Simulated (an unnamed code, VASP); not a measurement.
Two plane-wave programs on Cs3Bi2Br9

INCAR

```
ALGO     = Normal         # electronic algorithm
EDIFF    = 1E-8           # SCF threshold, eV
ENCUT    = 400            # plane-wave cutoff, eV
GGA      = CA             # functional
GGA_COMPAT= False        
ISIF     = 2              # what is computed and relaxed
ISMEAR   = 0              # smearing method
LASPH    = True           # aspherical terms in the spheres
LCHARG   = False          # write CHGCAR
LEFG     = True         
LREAL    = False          # projectors in reciprocal space
LWAVE    = False          # write WAVECAR
NBANDS   = 73             # bands
NELM     = 120            # most SCF steps
PREC     = Accurate       # precision mode
SIGMA    = 0.01           # smearing width, eV
```

The input KPOINTS:

```
k-points
0
Gamma
  6 6 4
```

File POSCAR:

```
Cs3Bi2Br9
1.0
    7.6834082120      0.0000000000      0.0000000000
   -3.8417041060      6.6540266992      0.0000000000
    0.0000000000      0.0000000000      9.5858948832
Cs Bi Br
3 2 9
Direct
    0.6666666667      0.3333333333      0.6620793639
    0.3333333333      0.6666666667      0.3379206361
    0.0000000000      0.0000000000      0.0000000000
    0.6666666667      0.3333333333      0.1957683007
    0.3333333333      0.6666666667      0.8042316993
    0.5000000000      0.5000000000      0.0000000000
    0.5000000000      0.0000000000      0.0000000000
    0.0000000000      0.5000000000      0.0000000000
    0.3195812980      0.1597906490      0.3441811122
    0.8402093510      0.1597906490      0.3441811122
    0.8402093510      0.6804187020      0.3441811122
    0.1597906490      0.3195812980      0.6558188878
    0.1597906490      0.8402093510      0.6558188878
    0.6804187020      0.8402093510      0.6558188878
```

Input for the unnamed code:

```yaml
crystal:
  lattice:
    - [7.683408212, 0.0, 0.0]
    - [-3.841704106, 6.6540266992, 0.0]
    - [0.0, 0.0, 9.5858948832]
  atoms:
    - { symbol: Cs, position: [0.6666666667, 0.3333333333, 0.6620793639] }
    - { symbol: Cs, position: [0.3333333333, 0.6666666667, 0.3379206361] }
    - { symbol: Cs, position: [0.0, 0.0, 0.0] }
    - { symbol: Bi, position: [0.6666666667, 0.3333333333, 0.1957683007] }
    - { symbol: Bi, position: [0.3333333333, 0.6666666667, 0.8042316993] }
    - { symbol: Br, position: [0.5, 0.5, 0.0] }
    - { symbol: Br, position: [0.5, 0.0, 0.0] }
    - { symbol: Br, position: [0.0, 0.5, 0.0] }
    - { symbol: Br, position: [0.319581298, 0.159790649, 0.3441811122] }
    - { symbol: Br, position: [0.840209351, 0.159790649, 0.3441811122] }
    - { symbol: Br, position: [0.840209351, 0.680418702, 0.3441811122] }
    - { symbol: Br, position: [0.159790649, 0.319581298, 0.6558188878] }
    - { symbol: Br, position: [0.159790649, 0.840209351, 0.6558188878] }
    - { symbol: Br, position: [0.680418702, 0.840209351, 0.6558188878] }
basis:
  ecutwfc: 420
kpoints:
  mp_grid: { grid: [6, 6, 4] }
hamiltonian:
  xc: lda
scf:
  occupations: { method: fixed }
output:
  forces: true
  stress: true
  eigenvalues: true
  efg: {}
checkpoint:
  read: start.run
  write: ck
  compress: false
  write_wavefunctions: false
  write_every: 100000
```

Alike in both runs: task electric field gradients; functional LDA; k mesh 6 × 6 × 4; no spin polarisation.

|  | VASP | unnamed code |
| --- | --- | --- |
| version | VASP 6.6.1 | unnamed code |
| potentials or method | VASP PAW LDA potentials, release 64 (Cs_sv, Bi_d, Br) | scalar-relativistic, plane waves, PAW |
| plane-wave cutoff (eV) | 400 | 420 |
| occupations | gaussian, width 0.01 eV | fixed |
| valence electrons in the cell | 120 | 120 |

|  | VASP | unnamed code | unnamed code less VASP |
| --- | --- | --- | --- |
| gap on the k mesh at the Fermi level (eV) | 2.16 | 2.17 | +0.010 |
| least direct gap on the mesh (eV) | 2.22 | 2.23 | +0.010 |
| pressure (GPa) | 0.0 | 0.0 | -0.04 |
| rms of the force components (eV/Å) | 0.010 | 0.000 | -0.0097 |
| size of Vzz on the site where it differs most (V/Å²) | 256.9 | 266.4 | +9.46 |

LDA's correlation is that of Perdew and Zunger in VASP and of Perdew and Wang (1992) in the unnamed code. Atom by atom the forces differ by 0.010 eV/Å (rms over components).

Neither program's run includes spin-orbit coupling.

Cost of the runs:

- unnamed code: 2.3 s of wall time on 8 threads of an AMD EPYC 9R45 (Zen 5), started by `dft run input.yaml --threads 8 --pin off --max-ram 22528MiB --backend cpu --events-out ev --progress --plain --runs-dir out`.

Each run was timed once on a host shared with other jobs, which can slow it. A run may also have computed things that aren't shown. The unnamed code was a development build.
